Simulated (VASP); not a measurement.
Here is a VASP 6.6.1 calculation.

INCAR

```
PREC     = Accurate       # precision mode
ENCUT    = 600            # plane-wave cutoff, eV
EDIFF    = 1E-7           # SCF threshold, eV
ISMEAR   = -1             # smearing method
SIGMA    = 0.03           # smearing width, eV
LREAL    = False          # projectors in reciprocal space
LASPH    = True           # aspherical terms in the spheres
NELM     = 60             # most SCF steps
ALGO     = Normal         # electronic algorithm
ISIF     = 3              # what is computed and relaxed
LWAVE    = False          # write WAVECAR
LCHARG   = False          # write CHGCAR
GGA      = PS             # functional
IBRION   = 2              # ionic algorithm
NSW      = 100            # ionic steps
EDIFFG   = -0.01          # ionic threshold
```

Contents of KPOINTS:

```
regular mesh
0
Gamma
  4 4 4
```

POSCAR

```
BaTeH6
1.0
    0.0000000000      4.0220848000      4.0220848000
    4.0220848000      0.0000000000      4.0220848000
    4.0220848000      4.0220848000      0.0000000000
Ba Te H
1 1 6
Direct
    0.5000000000      0.5000000000      0.5000000000
    0.0000000000      0.0000000000      0.0000000000
    0.7476230800      0.2523769200      0.2523769200
    0.2523769200      0.7476230800      0.7476230800
    0.2523769200      0.7476230800      0.2523769200
    0.7476230800      0.2523769200      0.7476230800
    0.2523769200      0.2523769200      0.7476230800
    0.7476230800      0.7476230800      0.2523769200
```

Potentials or basis: VASP PAW PBE potentials, release 64 (Ba_sv, Te, H).

Run with:

```sh
$ cat potpaw_PBE.64/Ba_sv/POTCAR potpaw_PBE.64/Te/POTCAR potpaw_PBE.64/H/POTCAR > POTCAR
$ mpirun -np 1 vasp_std > vasp.out
```

**Question.** Predict the space group after relaxing (to 0.1 Å).

**Answer.** Fm-3m (No. 225).

**Question.** Estimate the relaxed cell.

**Answer.** a = 6.399 Å, b = 6.399 Å, c = 6.399 Å, α = 60.00°, β = 60.00°, γ = 60.00°.

Step by step:
| step | energy change (eV) | largest force (eV/Å) | pressure (GPa) | volume (Å³) |
| --- | --- | --- | --- | --- |
| 1 | 0.0000 | 2.8515 | 12.78 | 130.13 |
| 2 | -2.9207 | 1.2502 | 3.47 | 156.13 |
| 3 | -3.7255 | 0.4419 | -0.32 | 181.53 |
| 4 | -3.7647 | 0.3183 | -0.79 | 187.39 |
| 5 | -3.7707 | 0.2665 | -0.97 | 190.11 |
| 6 | -3.8051 | 0.0789 | -0.18 | 185.69 |
| 7 | -3.8071 | 0.0192 | 0.07 | 184.39 |
| 8 | -3.8073 | 0.0130 | 0.05 | 184.70 |
| 9 | -3.8076 | 0.0011 | 0.01 | 185.30 |

Caveat: the volume moved by over 15 % at a fixed basis, so the end points are rough; the PAW data sets were made with another functional, which shifts forces and pressure a little.

The PBEsol cell relaxation behind this (8 atoms in its input) needed 2.4 min of wall time on one MPI rank of Intel Xeon 6975P-C (Granite Rapids). The host was shared, so the time is rough.
